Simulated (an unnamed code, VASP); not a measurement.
**Al2N3: VASP beside the unnamed code**

```
Al N
1.0
     3.25526    0.00000    0.00000
    -1.62763    2.81914    0.00000
     0.00000    0.00000   14.66568
Al N
4 6
Direct
  0.66667 0.33333 0.42629
  0.33333 0.66667 0.28584
  0.33333 0.66667 0.57371
  0.66667 0.33333 0.71416
  0.00000 0.00000 0.96244
  0.00000 0.00000 0.03756
  0.33333 0.66667 0.42768
  0.66667 0.33333 0.27936
  0.66667 0.33333 0.57232
  0.33333 0.66667 0.72064
```

Alike in both runs: functional PBE; k mesh 6 × 6 × 2; occupations gaussian, width 0.2 eV; no spin polarisation.

The unnamed code relaxed the structure, and its values are those at the end. VASP's run is a single point on that final structure, the one shown.

```csv
,VASP,unnamed code
version,VASP 6.6.1,unnamed code
potentials or method,"VASP PAW PBE potentials, release 64 (Al, N)","scalar-relativistic, plane waves, PAW"
plane-wave cutoff (eV),520,420
valence electrons in the cell,42,42
```

VASP gave:

| Property | Result |
| --- | --- |
| gap on the k mesh at the Fermi level (eV) | 1.84 |
| least direct gap on the mesh (eV) | 2.39 |
| pressure (GPa) | 0.7 |
| rms of the force components (eV/Å) | 0.457 |

Which values does the unnamed code return?

gap on the k mesh at the Fermi level (eV): 1.86; least direct gap on the mesh (eV): 2.41; pressure (GPa): 0.2; rms of the force components (eV/Å): 0.008.

The functional is the same, so the differences come from potentials, cutoffs and numerics.

Noted on VASP's run: the standard files for N, O and F lose accuracy on very short bonds.

Run times:

- unnamed code: 58 s of wall time on 1 thread of an Intel Xeon at 2.5 GHz (Skylake/Cascade Lake), started by `dft run input.yaml --threads 1 --pin off --max-ram 2560MiB --backend cpu --events-out ev --progress --plain --runs-dir out`.

Each time is that of a single run on a shared host, so it is rough. The unnamed code's time covers its whole relaxation, of 7 steps. The unnamed code was a development build.
